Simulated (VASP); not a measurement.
Write the native input for VASP 6.6.1 that does the following.

```
Task                   : relaxation of the atoms
Functional             : PBE
Potentials or basis    : VASP PAW PBE potentials, release 64 (Pt, Se)
Cutoff                 : 520 eV
k mesh                 : 2 × 2 × 2, shifted
Occupations            : gaussian, width 0.01 eV
Spin                   : no spin polarisation
Dipole correction      : no
Further INCAR settings : LREAL = Auto; ALGO = Normal; EDIFF = 1e-07; IBRION = 2; EDIFFG = -0.025; NSW = 65
```

The structure of Pt5Se9 (a cell with a defect) lies in POSCAR:

```
Pt5Se9
1.0
   -5.6273392766     -3.2489458462      6.5013337589
    5.6273392766     -3.2489458462      6.5013337589
    0.0000000000      6.4978916924      6.5013337589
Pt Se
10 18
Direct
    0.6666666667      0.3333333333      0.0000000000
    0.6666666667      0.0000000000      0.3333333333
    0.3333333333      0.6666666667      0.0000000000
    1.0000000000      1.0000000000      0.0000000000
    0.3333333333      0.3333333333      0.3333333333
    0.6666666667      0.6666666667      0.6666666667
    0.3333333333      0.0000000000      0.6666666667
    1.0000000000      0.6666666667      0.3333333333
    1.0000000000      0.3333333333      0.6666666667
    0.1033350202      0.1062609442      0.3581404502
    0.7107880402      0.7107880402      0.3774547068
    0.7107880402      0.3774547068      0.7107880402
    0.3688554586      0.0547190569      0.3791615289
    0.0452015404      0.3664959642      0.3790016125
    0.3774547068      0.7107880402      0.7107880402
    0.7107880402      0.0441213735      0.0441213735
    0.3774547068      0.3774547068      0.0441213735
    0.0441213735      0.0441213735      0.7107880402
    0.0441213735      0.7107880402      0.0441213735
    0.6225452932      0.2892119598      0.2892119598
    0.6225452932      0.9558786265      0.6225452932
    0.2892119598      0.6225452932      0.2892119598
    0.9539333082      0.9669887033      0.2859958845
    0.2892119598      0.2892119598      0.6225452932
    0.6225452932      0.6225452932      0.9558786265
    0.2892119598      0.9558786265      0.9558786265
    0.9558786265      0.6225452932      0.6225452932
    0.9558786265      0.2892119598      0.9558786265
```

This cell differs from its parent crystal: with an interstitial atom.

These files were run (other wordings do the same):

INCAR

```
SYSTEM = Pt5Se9
PREC = Accurate
ENCUT = 520
EDIFF = 1E-7
ISMEAR = 0
SIGMA = 0.01
LREAL = Auto
LASPH = .TRUE.
NELM = 80
ALGO = Normal
ISIF = 2
LWAVE = .FALSE.
LCHARG = .FALSE.
GGA = PE
IBRION = 2
NSW = 65
EDIFFG = -0.025
LUSENCCL = .FALSE.
```

KPOINTS

```
Automatic mesh
0
Gamma
  2 2 2
  0.5 0.5 0.5
```

Potentials or basis: VASP PAW PBE potentials, release 64 (Pt, Se).

Launch:

```bash
$ cat potpaw_PBE.64/Pt/POTCAR potpaw_PBE.64/Se/POTCAR > POTCAR
$ mpirun -np 1 vasp_std > vasp.out
```

Results of the run:

```json
{"Energy gained by relaxing": "14.6 meV/atom", "Ionic steps": "39", "Pressure after relaxing": "0.3 GPa", "Largest force after relaxing": "0.022 eV/Å", "Band gap on the k mesh": "0.85 eV"}
```

Caveat: the cell differs from its parent crystal (with an interstitial atom); spin-orbit coupling is left out, which moves the levels of the heavy elements.

It took 51 min on 1 × NVIDIA H100 80GB with 1 thread of AMD EPYC 7R13 Processor (Zen 3), with other jobs on the host, peak memory 1.7 GiB.
